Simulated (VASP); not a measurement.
A run of VASP 6.6.1 is set up as follows.

File INCAR:

```
  ALGO = Normal
  EDIFF = 1E-8
  ENCUT = 520
  GGA = PS
  ISIF = 2
  ISMEAR = -1
  LASPH = True
  LCHARG = False
  LEFG = True
  LREAL = False
  LWAVE = False
  NBANDS = 18
  NELM = 80
  PREC = Accurate
  SIGMA = 0.05
```

File KPOINTS:

```
k-points
0
Gamma
  9 9 9
```

POSCAR

```
ScZn
1.0
    3.3340186900      0.0000000000      0.0000000000
    0.0000000000      3.3340186900      0.0000000000
    0.0000000000      0.0000000000      3.3340186900
Sc Zn
1 1
Direct
    0.0250000000      0.0250000000      0.0250000000
    0.4750000000      0.4750000000      0.4750000000
```

Potentials or basis: VASP PAW PBE potentials, release 64 (Sc_sv, Zn).

Command:

```sh
$ cat potpaw_PBE.64/Sc_sv/POTCAR potpaw_PBE.64/Zn/POTCAR > POTCAR
$ mpirun -np 1 vasp_std > vasp.out
```

Question: Estimate the largest force.

Answer: 1.200 eV/Å.

Question: Estimate the pressure.

Answer: -0.1 GPa.

Electric field gradients, principal values (V/Å²):
```csv
atom,least,middle,greatest (by size)
1 Sc,0.136,0.136,-0.271
2 Zn,-4.325,-4.325,8.650
```

Caveat: the cell differs from its parent crystal (shortest bond scaled by 1.1); without QUAD_EFG the Cq values of the log hold for a quadrupole moment of 1 mb, not for the nuclei; the PAW data sets were made with another functional, which shifts forces and pressure a little.

Time and hardware: the VASP run behind this (2 atoms in its input) took 57 s (wall time) on one MPI rank of Intel Xeon 6975P-C (Granite Rapids). The host was shared with other jobs, which can slow a run.
